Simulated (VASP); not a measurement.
The system is V.

```
CELL_PARAMETERS angstrom
-0.07565 2.04813 1.85486
1.90213 0.02634 1.75288
1.88239 1.92639 0.04608
ATOMIC_POSITIONS crystal
V 0.00000 0.00000 0.00000
```

Base run:

```yaml
Program: VASP 6.6.1
Functional: PBE
Potentials_or_basis: VASP PAW PBE potentials, release 64 (V_sv)
Cutoff: 520 eV
k_mesh: 13 × 14 × 14
Occupations: fermi-dirac, width 0.05 eV
Spin: collinear spin, ferromagnetic start
Starting_moments: "[2.0] μB"
```

Its results: pressure 3.5 GPa.

Question: The run is repeated on the same cell with these changes: k mesh from 13 × 14 × 14 to 10 × 10 × 10; fixed moment from none to 2 μB. What comes out?

Answer: Pressure 20.7 GPa; site moments V +1.70 μB.

Caveats: the stress differs along the axes, from -8 to 11 GPa (at least some runs); the moments typed at the start vanished in this run (at least some runs); the stress differs along the axes, from 18 to 24 GPa (at least some runs); the total moment is fixed, so each spin has its own Fermi level and the state may be an excited one (at least some runs).

Of two timed runs behind this (PBE single point), the shorter took 4.6 min of wall time and the longer 5.1 min, on one MPI rank of Intel Xeon 8259CL. Launch command: `mpirun -np 1 vasp_std > vasp.out`. The hosts were shared with other jobs.
